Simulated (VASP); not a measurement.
# Si5PdW2 (P1) in VASP: notebook

Si5PdW2 is run at these levels: PBE; tasks: relaxation of cell and atoms.

All numbers are computed with VASP 6.6.1; they aren't measurements. Logs are shortened: lines on timing, memory, paths and dates and some standing lists are left out, and cuts for length are marked.

### 1 The cell of the first run

The typed cell holds 8 atoms: a = 3.259 Å, b = 3.251 Å, c = 10.618 Å, α = 88.71°, β = 90.28°, γ = 89.33°.

### 2 Relaxation of cell and atoms, PBE

The input, INCAR:

```
SYSTEM = Si5PdW2
PREC     = Accurate       ! precision mode
ENCUT    = 500            ! plane-wave cutoff, eV
EDIFF    = 1E-7           ! SCF threshold, eV
ISMEAR   = 0              ! smearing method
SIGMA    = 0.2            ! smearing width, eV
LREAL    = .False.        ! projectors in reciprocal space
LASPH    = .True.         ! aspherical terms in the spheres
NELM     = 120            ! most SCF steps
ALGO     = Normal         ! electronic algorithm
ISIF     = 3              ! what is computed and relaxed
LWAVE    = .False.        ! write WAVECAR
LCHARG   = .False.        ! write CHGCAR
GGA      = PE             ! functional
IBRION   = 2              ! ionic algorithm
NSW      = 80             ! ionic steps
EDIFFG   = -0.025         ! ionic threshold
GGA_COMPAT= .False.      
NELMIN   = 4            
KPAR     = 8
```

The input, KPOINTS:

```
Automatic mesh
0
Gamma
  6 6 2
  0 0 0
```

The input, POSCAR:

```
Si5PdW2
1.0
    3.2586430287      0.0191853741     -0.0080394208
    0.0191853741      3.2505330708      0.0364705307
   -0.0264821387      0.1201352282     10.6176474816
Si Pd W
5 1 2
Direct
    0.4536687166      0.4805996142      0.8693728530
    0.0009408540      0.0262093765      0.7411641512
    0.5191803942      0.4802294923      0.1245738093
   -0.0041084875      0.0213052127      0.2553909866
    0.0492184885      0.0118905016      0.5249057788
    0.9894510679     -0.0145974252     -0.0069902076
    0.5419648500      0.5182631606      0.6433848178
    0.4496841163      0.4761000673      0.3481978109
```

Potentials or basis: VASP PAW PBE potentials, release 64 (Si, Pd, W_sv).

On the command line:

```console
cat potpaw_PBE.64/Si/POTCAR potpaw_PBE.64/Pd/POTCAR potpaw_PBE.64/W_sv/POTCAR > POTCAR
mpirun -np 8 vasp_std > vasp.out
```

OUTCAR:

```text
SYSTEM = Si5PdW2
   PREC = Accurate
   ENCUT = 500
   EDIFF = 1E-7
   ISMEAR = 0
   LREAL = .False.
   LASPH = .True.
   NELM = 120
   ISIF = 3
   GGA = PE
   IBRION = 2
   NSW = 80
   EDIFFG = -0.025
   NELMIN = 4

 ion  position               nearest neighbor table
   1  0.454  0.481  0.869-   7 2.42   2 2.52   6 2.57   6 2.60   2 2.64   6 2.68   2 2.70   3 2.72
                             6 2.76   2 2.86
   2  0.001  0.026  0.741-   5 2.30   7 2.39   7 2.48   1 2.52   7 2.60   7 2.63   1 2.64   6 2.67
                             1 2.70   1 2.86
   3  0.519  0.480  0.125-   8 2.39   4 2.53   6 2.64   6 2.64   4 2.66   1 2.72   6 2.73   4 2.75
                             6 2.77   4 2.83
   4  0.996  0.021  0.255-   8 2.33   8 2.48   8 2.52   3 2.53   3 2.66   8 2.70   3 2.75   6 2.79
                             3 2.83   5 2.87
   5  0.049  0.012  0.525-   2 2.30   7 2.56   7 2.62   7 2.65   7 2.66   8 2.73   4 2.87   8 2.89
                             8 3.06   8 3.25
   6  0.989  0.985  0.993-   1 2.57   1 2.60   3 2.64   3 2.64   2 2.67   1 2.68   3 2.73   1 2.76
                             3 2.77   4 2.79
   7  0.542  0.518  0.643-   2 2.39   1 2.42   2 2.48   5 2.56   2 2.60   5 2.62   2 2.63   5 2.65
                             5 2.66   8 3.15
   8  0.450  0.476  0.348-   4 2.33   3 2.39   4 2.48   4 2.52   4 2.70   5 2.73   5 2.89   5 3.06
                             7 3.15   5 3.25

  LATTYP: Found a triclinic cell.
 ALAT       =     3.2507942756
 B/A-ratio  =     3.8682671317
 C/A-ratio  =     1.0024348347
 COS(alpha) =     0.0019479884
 COS(beta)  =     0.0117608934
 COS(gamma) =     0.5360404463

  Lattice vectors:

 A1 = (   0.0191853741,   3.2505330708,   0.0364705307)
 A2 = (   0.0118886095,   6.6212013698,  10.6905885430)
 A3 = (   3.2586430287,   0.0191853741,  -0.0080394208)

Analysis of symmetry for initial positions (statically):
=====================================================================
 Subroutine PRICEL returns:
 Original cell was already a primitive cell.

 Routine SETGRP: Setting up the symmetry group for a
 triclinic supercell.

 Subroutine GETGRP returns: Found  1 space group operations
 (whereof  1 operations were pure point group operations)
 out of a pool of  2 trial point group operations.

The static configuration has the point symmetry C_1 .

Analysis of symmetry for dynamics (positions and initial velocities):
=====================================================================
 Subroutine PRICEL returns:
 Original cell was already a primitive cell.

 Routine SETGRP: Setting up the symmetry group for a
 triclinic supercell.

 Subroutine GETGRP returns: Found  1 space group operations
 (whereof  1 operations were pure point group operations)
 out of a pool of  2 trial point group operations.

The dynamic configuration has the point symmetry C_1 .

 Subroutine INISYM returns: Found  1 space group operations
 (whereof  1 operations are pure point group operations),
 and found     1 'primitive' translations

----------------------------------------------------------------------------------------

                                     Primitive cell

  volume of cell :     112.4467

  direct lattice vectors                    reciprocal lattice vectors
     3.258643029  0.019185374 -0.008039421     0.306888859 -0.001820146  0.000786025
     0.019185374  3.250533071  0.036470531    -0.001820146  0.307691703 -0.003485971
    -0.026482139  0.120135228 10.617647482     0.000238621 -0.001058268  0.094195391

  length of vectors
     3.258709422  3.250794276 10.618360129     0.306895263  0.307716832  0.094201638

  position of ions in fractional coordinates (direct lattice)
     0.453668717  0.480599614  0.869372853
     0.000940854  0.026209376  0.741164151
     0.519180394  0.480229492  0.124573809
     0.995891513  0.021305213  0.255390987
     0.049218489  0.011890502  0.524905779
     0.989451068  0.985402575  0.993009792
     0.541964850  0.518263161  0.643384818
     0.449684116  0.476100067  0.348197811

  ion indices of the primitive-cell ions
   primitive index   ion index
                 1           1
                 2           2
                 3           3
[... 23 lines left out ...]

  Shift w.r.t. Gamma in fractional coordinates (k-lattice)
     0.000000000  0.000000000  0.000000000

 Subroutine IBZKPT returns following result:
 ===========================================

 Found     40 irreducible k-points:

 Following reciprocal coordinates:
            Coordinates               Weight
  0.000000  0.000000  0.000000      1.000000
  0.166667  0.000000  0.000000      2.000000
  0.333333 -0.000000 -0.000000      2.000000
  0.500000  0.000000  0.000000      1.000000
 -0.000000  0.166667 -0.000000      2.000000
  0.166667  0.166667  0.000000      2.000000
[... 16 lines left out ...]
  0.333333 -0.000000  0.500000      2.000000
  0.500000 -0.000000  0.500000      1.000000
 [... further k-points ...]
[... 16 lines left out ...]
   ENCUT  =  500.0 eV  36.75 Ry    6.06 a.u.   5.94  5.93 19.36*2*pi/ulx,y,z
   NELM   =    120;   NELMIN=  4; NELMDL= -5     # of ELM steps
   EDIFF  = 0.1E-06   stopping-criterion for ELM
   LREAL  =      F    real-space projection
   EDIFFG = -.3E-01   stopping-criterion for IOM
   NSW    =     80    number of steps for IOM
   IBRION =      2    ionic relax: 0-MD 1-quasi-New 2-CG
   NFREE  =      1    steps in history (QN), initial steepest desc. (CG)
   ISIF   =      3    stress and relaxation
   ISYM   =      2    0-nonsym 1-usesym 2-fastsym
   POTIM  = 0.5000    time-step for ionic-motion
   TEBEG  =    0.0;   TEEND  =   0.0 temperature during run
   PSTRESS=    0.0 pullay stress
   NELECT =      58.0000    total number of electrons
   NUPDOWN=      -1.0000    fix difference up-down
   EMIN   =  10.00;   EMAX   =-10.00  energy-range for DOS
   EFERMI =   0.00;   METHOD = LEGACY
   ISMEAR =     0;   SIGMA  =   0.20  broadening in eV -4-tet -1-fermi 0-gaus
   EFERMI_NEDOS =   21; number of points for ismear=-14 and -15
   IALGO  =     38    algorithm
   IMIX   =      4    mixing-type and parameters
     AMIX     =   0.40;   BMIX     =  1.00
     AMIX_MAG =   1.60;   BMIX_MAG =  1.00
  volume/ion in A,a.u.               =      14.06        94.85
  Fermi-wavevector in a.u.,A,eV,Ry     =   1.312911  2.481042 23.452842  1.723735
  Thomas-Fermi vector in A             =   2.443270
   LORBIT       =      0    0 simple, 1 ext, 2 COOP (PROOUT), +10 PAW based schemes
   GGA     = PE    functional components
   LHFCALC =     F    Hartree Fock is set to
   AEXX    =    0.0000 exact exchange contribution
   IVDW    =     0    specifies the selected vdW correction
   LEPSILON=     F    determine dielectric tensor
   LRPA    =     F    only Hartree local field effects (RPA)
 conjugate gradient relaxation of ions
 non-spin polarized calculation
 Gauss-broadening in eV      SIGMA  =   0.20
  energy-cutoff  :      500.00
  volume of cell :      112.45
 maximum number of plane-waves:      2892
   NGX = 11   NGY = 11   NGZ = 39

--------------------------------------- Ionic step        1  -------------------------------------------

 number of electron      58.0000001 magnetization

 Free energy of the ion-electron system (eV)
  ---------------------------------------------------
  ext. energy  EPLUGINS =         0.00000000
  ---------------------------------------------------
  free energy    TOTEN  =       -58.00555052 eV

  energy without entropy =      -57.95153462  energy(sigma->0) =      -57.97854257

------------------------ aborting loop because EDIFF is reached ----------------------------------------

  FORCE on cell =-STRESS in cart. coord.  units (eV):
  Direction    XX          YY          ZZ          XY          YZ          ZX
  --------------------------------------------------------------------------------------
  -------------------------------------------------------------------------------------
  Total        3.2283784      4.0227899      9.2907143     -0.6580771      0.3442627      6.1735828
  in kB       45.9989986     57.3180363    132.3771583     -9.3764995      4.9051684     87.9632426
  external PRESSURE =      78.5647310 kB  Pullay stress =       0.0000000 kB
[... 107 lines left out ...]
  FREE ENERGIE OF THE ION-ELECTRON SYSTEM (eV)
  ---------------------------------------------------
  free  energy   TOTEN  =       -58.8356334061 eV

  energy  without entropy=      -58.7791824111  energy(sigma->0) =      -58.80740791

[... ionic steps 4 to 39 ...]

--------------------------------------- Ionic step       40  -------------------------------------------

 number of electron      58.0000002 magnetization

------------------------ aborting loop because EDIFF is reached ----------------------------------------
[... 79 lines left out ...]
--------------------------------------- Ionic step       42  -------------------------------------------

 number of electron      58.0000002 magnetization

 Free energy of the ion-electron system (eV)
  ---------------------------------------------------
  ext. energy  EPLUGINS =         0.00000000
  ---------------------------------------------------
  free energy    TOTEN  =       -59.21212225 eV

  energy without entropy =      -59.15376704  energy(sigma->0) =      -59.18294464

 E-fermi :  11.3063     XC(G=0): -12.3315

 val. band max:       11.2919642447   @ k =  -0.3333   0.3333   0.5000
 cond. band min:      11.3118414798   @ k =   0.0000   0.1667   0.5000
 fundamental gap:      0.0198772352
 Fermi energy:        11.3063061575

 k-point     1 :       0.0000    0.0000    0.0000
  band No.  band energies     occupation
      1     -62.5240      2.00000
      2     -62.5156      2.00000
      3     -26.8569      2.00000
      4     -26.7336      2.00000
      5     -26.7330      2.00000
      6     -26.7161      2.00000
[... 877 lines left out ...]
     33      14.1160      0.00000
     34      14.7579      0.00000

 [... further k-points ...]

------------------------ aborting loop because EDIFF is reached ----------------------------------------

  FORCE on cell =-STRESS in cart. coord.  units (eV):
  Direction    XX          YY          ZZ          XY          YZ          ZX
  --------------------------------------------------------------------------------------
  -------------------------------------------------------------------------------------
  Total        0.0052942     -0.0212041     -0.0528940      0.0007691     -0.0053780     -0.0536796
  in kB        0.0752259     -0.3012924     -0.7515807      0.0109278     -0.0764176     -0.7627429
  external PRESSURE =      -0.3258824 kB  Pullay stress =       0.0000000 kB
[... 23 lines left out ...]
  FREE ENERGIE OF THE ION-ELECTRON SYSTEM (eV)
  ---------------------------------------------------
  free  energy   TOTEN  =       -59.2121222484 eV

  energy  without entropy=      -59.1537670360  energy(sigma->0) =      -59.18294464

 reached required accuracy - stopping structural energy minimisation
```

Run time: 17 min. Hardware: 8 MPI ranks of AMD EPYC 7R43 (Zen 3), shared host; peak memory 0.33 GiB.

What came out:

```
Free energy                           : -59.2121 eV
Relaxed volume                        : 14.09 Å³/atom
Relaxed cell                          : a = 3.250 Å, b = 3.251 Å, c = 10.674 Å, α = 89.94°, β = 89.83°, γ = 90.00°
Space group after relaxing (to 0.1 Å) : P4/mmm (No. 123)
Energy gained by relaxing             : 150.8 meV/atom
Ionic steps                           : 42
Pressure after relaxing               : 0.0 GPa
Largest force after relaxing          : 0.023 eV/Å
Band gap on the k mesh                : zero (bands 29 and 30 overlap by 1.09 eV)
```

Forces on the atoms (eV/Å):
```
Si   0.003 -0.006 -0.021
Si  -0.012 -0.012  0.005
Si   0.010  0.007  0.020
Si  -0.001  0.008  0.005
Si   0.004  0.002  0.000
Pd   0.009  0.005 -0.006
W   -0.008  0.001 -0.003
W   -0.005 -0.005  0.000
```

Step by step:
```tsv
step	energy change (eV)	largest force (eV/Å)	pressure (GPa)	volume (Å³)
1	0.0000	3.4989	7.86	112.45
3	-0.8301	1.2201	-6.60	118.54
5	-1.0301	0.5852	0.70	113.28
7	-1.1079	0.4251	0.67	113.08
9	-1.1488	0.3243	-2.37	114.48
11	-1.1789	0.2649	0.48	112.57
13	-1.1931	0.1389	0.15	112.74
15	-1.1983	0.1023	-0.70	113.16
17	-1.2000	0.0756	0.09	112.69
19	-1.2015	0.0665	0.10	112.73
21	-1.2025	0.0599	-0.46	113.05
23	-1.2033	0.0682	-0.15	112.87
25	-1.2033	0.0711	-0.05	112.80
27	-1.2041	0.0431	0.16	112.69
29	-1.2041	0.0441	0.24	112.64
31	-1.2047	0.0428	-0.19	112.87
33	-1.2053	0.0431	-0.01	112.74
35	-1.2056	0.0411	0.06	112.69
37	-1.2058	0.0707	0.32	112.57
39	-1.2062	0.0404	0.04	112.72
41	-1.2064	0.0251	-0.10	112.80
42	-1.2066	0.0232	-0.03	112.76
```

Final structure:
```cif
data_structure
_symmetry_space_group_name_H-M 'P 1'
_symmetry_Int_Tables_number 1
_cell_length_a 3.2497
_cell_length_b 3.2506
_cell_length_c 10.6743
_cell_angle_alpha 89.943
_cell_angle_beta 89.826
_cell_angle_gamma 90.004
_cell_volume 112.76
loop_
_atom_site_label
_atom_site_type_symbol
_atom_site_fract_x
_atom_site_fract_y
_atom_site_fract_z
_atom_site_occupancy
Si1 Si 0.50088 0.50140 0.87836 1
Si2 Si 0.00247 0.00179 0.74987 1
Si3 Si 0.49825 0.49848 0.12167 1
Si4 Si 0.99827 0.99844 0.25004 1
Si5 Si 0.00012 0.00000 0.49997 1
Pd1 Pd 0.99921 0.99963 0.00008 1
W1 W 0.50349 0.50189 0.64135 1
W2 W 0.49732 0.49836 0.35866 1
```

Caveat: spin-orbit coupling is left out, which moves the levels of the heavy elements.

### 3 Relaxation of cell and atoms, PBE

This run uses another cell than the first one, of 14.33 Å³/atom.

The input, INCAR:

```
SYSTEM = Si5PdW2
ALGO     = Normal         ! electronic algorithm
EDIFF    = 1E-7           ! SCF threshold, eV
EDIFFG   = -0.025         ! ionic threshold
ENCUT    = 500            ! plane-wave cutoff, eV
GGA      = PE             ! functional
GGA_COMPAT= .FALSE.      
IBRION   = 2              ! ionic algorithm
ISIF     = 3              ! what is computed and relaxed
ISMEAR   = 0              ! smearing method
LASPH    = .TRUE.         ! aspherical terms in the spheres
LCHARG   = .FALSE.        ! write CHGCAR
LREAL    = .FALSE.        ! projectors in reciprocal space
LWAVE    = .FALSE.        ! write WAVECAR
NELM     = 120            ! most SCF steps
NELMIN   = 4            
NSW      = 80             ! ionic steps
PREC     = Accurate       ! precision mode
SIGMA    = 0.2            ! smearing width, eV
```

The input, KPOINTS:

```
k-points
0
G
  6 6 2
  0 0 0
```

The input, POSCAR:

```
Si5PdW2
1.0
    3.2787806819      0.0661712896     -0.0553643510
    0.0661712896      3.2747765892     -0.0045518346
   -0.1842608917     -0.0151491906     10.6847083565
Si Pd W
5 1 2
Direct
    0.4820440249      0.4728136105      0.8654096620
    0.4944323970      0.4983001255      0.1345601723
    0.5170660285      0.4930159609      0.6206750837
    0.0155742235      0.0078327072      0.4985556729
    0.4856248448      0.4936589820      0.3679622121
   -0.0042180991      0.0236125980      0.0057906274
    0.0025431303      1.0035592017      0.7357900942
    0.0069334501      0.0072068142      0.2712564754
```

Potentials or basis: VASP PAW PBE potentials, release 64 (Si, Pd, W_sv).

On the command line:

```console
cat potpaw_PBE.64/Si/POTCAR potpaw_PBE.64/Pd/POTCAR potpaw_PBE.64/W_sv/POTCAR > POTCAR
mpirun -np 1 vasp_std > vasp.out
```

Wall time 21 min (1 thread of Oxide Virtual Turin-like, shared host); peak memory 0.27 GiB.

Results (log left out):

```yaml
Free_energy: -58.5352 eV
Relaxed_volume: 14.16 Å³/atom
Relaxed_cell: a = 3.246 Å, b = 3.246 Å, c = 10.748 Å, α = 89.91°, β = 90.05°, γ = 89.99°
Space_group_after_relaxing_to_0.1_Å: P4/mmm (No. 123)
Energy_gained_by_relaxing: 40.3 meV/atom
Ionic_steps: 23
Pressure_after_relaxing: -0.2 GPa
Largest_force_after_relaxing: 0.022 eV/Å
Band_gap_on_the_k_mesh: zero (bands 29 and 30 overlap by 1.10 eV)
```

Forces in eV/Å, atoms in the order of the input:
```
Si  -0.004  0.000  0.000
Si  -0.007 -0.014  0.015
Si   0.000  0.004  0.001
Si   0.000  0.009 -0.009
Si   0.000  0.011  0.002
Pd   0.009 -0.011 -0.002
W   -0.004  0.015 -0.002
W    0.005 -0.013 -0.007
```

Stress tensor (GPa, compression positive):
```
-0.12 -0.01  0.01
-0.01 -0.11  0.04
 0.01  0.04 -0.23
```

The path:
```
step  energy change (eV)  largest force (eV/Å)  pressure (GPa)  volume (Å³)
   1              0.0000                1.8090            0.37       114.64
   2             -0.2487                0.4175           -2.73       115.15
   3             -0.2499                0.4722           -2.87       115.18
   4             -0.2668                0.3340            3.97       111.00
   5             -0.2865                0.3600            0.94       112.73
   6             -0.3055                0.2009            0.31       113.07
   7             -0.3068                0.2414            0.12       113.19
   8             -0.3141                0.1229           -0.35       113.46
   9             -0.3157                0.0917           -0.68       113.66
  10             -0.3177                0.1307            0.85       112.74
  11             -0.3183                0.1033            0.34       113.04
  12             -0.3205                0.0649            0.10       113.12
  13             -0.3205                0.0684            0.06       113.13
  14             -0.3210                0.0468           -0.13       113.24
  15             -0.3211                0.0439           -0.27       113.31
  16             -0.3214                0.0428           -0.08       113.21
  17             -0.3215                0.0427            0.02       113.15
  18             -0.3215                0.0427            0.06       113.13
  19             -0.3216                0.0306            0.05       113.13
  20             -0.3217                0.0413            0.04       113.14
  21             -0.3219                0.0290           -0.04       113.19
  22             -0.3220                0.0216           -0.20       113.29
  23             -0.3221                0.0219           -0.15       113.26
```

Final structure:
```
Si Pd W
1.0
     3.24635    0.00019   -0.00143
     0.00036    3.24605    0.00268
    -0.00547    0.00789   10.74786
Si Pd W
5 1 2
Cartesian
  1.6223 1.6209 9.3389
  1.6212 1.6382 1.4078
  1.6226 1.6174 6.6750
  -0.0015 3.2445 5.3775
  1.6204 1.6300 4.0733
  3.2395 0.0125 -0.0006
  0.0007 3.2372 7.8600
  3.2424 0.0118 2.8905
```

Levels at points of the mesh, in eV from the Fermi level:
```
           k point  band 25  band 26  band 27  band 28  band 29  band 30  band 31  band 32  band 33  band 34
(0.00, 0.00, 0.00)    -0.96    -0.92    -0.31     0.13     0.13     0.89     0.90     2.26     2.26     2.50
(0.50, 0.00, 0.00)    -2.36    -2.31    -1.58    -0.77     0.10     1.71     2.13     2.50     2.78     2.94
(0.00, 0.50, 0.00)    -2.36    -2.31    -1.58    -0.77     0.10     1.71     2.13     2.50     2.79     2.94
(0.50, 0.50, 0.00)    -1.95    -1.05    -1.05    -0.25     0.34     0.34     0.46     1.40     1.52     1.73
(0.00, 0.00, 0.50)    -1.37    -1.11     0.49     0.88     0.91     1.08     1.08     1.22     1.22     1.35
(0.50, 0.00, 0.50)    -2.27    -2.20    -1.56    -0.59    -0.16     2.04     2.25     2.27     2.41     2.76
(0.00, 0.50, 0.50)    -2.27    -2.20    -1.56    -0.59    -0.16     2.04     2.23     2.29     2.41     2.76
(0.50, 0.50, 0.50)    -1.89    -1.76    -1.19    -1.18     0.00     0.50     0.50     1.10     1.18     1.64
```

Caveat: spin-orbit coupling is left out, which moves the levels of the heavy elements.

The gap in the log of VASP goes by the Fermi energy; the results here count the filled bands.